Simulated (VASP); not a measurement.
Here is a VASP 6.6.1 calculation.

File INCAR:

```
SYSTEM = BaSrAl4
  ALGO = Fast
  EDIFF = 1E-6
  EDIFFG = -0.01
  ENCUT = 600
  GGA = PE
  IBRION = 2
  ISIF = 3
  ISMEAR = 0
  LASPH = .True.
  LCHARG = .False.
  LREAL = .False.
  LWAVE = .False.
  NELM = 60
  NSW = 100
  PREC = Accurate
  SIGMA = 0.1
```

The input KPOINTS:

```
k-points
0
Gamma
  8 8 8
  0 0 0
```

POSCAR

```
BaSrAl4
1.0
    0.0000000000      4.2025684700      4.2025684700
    4.2025684700      0.0000000000      4.2025684700
    4.2025684700      4.2025684700      0.0000000000
Ba Sr Al
1 1 4
Direct
    0.0000000000      0.0000000000      0.0000000000
    0.7500000000      0.7500000000      0.7500000000
    0.8750711865      0.3749762712      0.3749762712
    0.3749762712      0.3749762712      0.3749762712
    0.3749762712      0.8750711865      0.3749762712
    0.3749762712      0.3749762712      0.8750711865
```

Potentials or basis: VASP PAW PBE potentials, release 64 (Ba_sv, Sr_sv, Al).

Command:

```sh
$ cat potpaw_PBE.64/Ba_sv/POTCAR potpaw_PBE.64/Sr_sv/POTCAR potpaw_PBE.64/Al/POTCAR > POTCAR
$ mpirun -np 1 vasp_std > vasp.out
```

Question: What does it give for the relaxed volume?

Answer: 24.88 Å³/atom.

Question: Estimate the band gap on the k mesh.

Answer: Zero (bands 16 and 17 overlap by 2.13 eV).

Question: What does it give for the relaxed cell?

Answer: a = 5.954 Å, b = 5.954 Å, c = 5.954 Å, α = 60.00°, β = 60.00°, γ = 60.00°.

Final structure:
```
Ba Sr Al
1.0
     0.00000    4.21043    4.21043
     4.21043    0.00000    4.21043
     4.21043    4.21043    0.00000
Ba Sr Al
1 1 4
Direct
  0.00000 0.00000 0.00000
  0.75000 0.75000 0.75000
  0.87502 0.37499 0.37499
  0.37499 0.37499 0.37499
  0.37499 0.87502 0.37499
  0.37499 0.37499 0.87502
```

Caveat: spin-orbit coupling is left out, which moves the levels of the heavy elements.

Timing: the PBE cell relaxation behind this (6 atoms in its input) took 5.8 min of wall time on one MPI rank of Intel Xeon Platinum 8259CL (Skylake/Cascade Lake). The host was shared, so the time is rough.
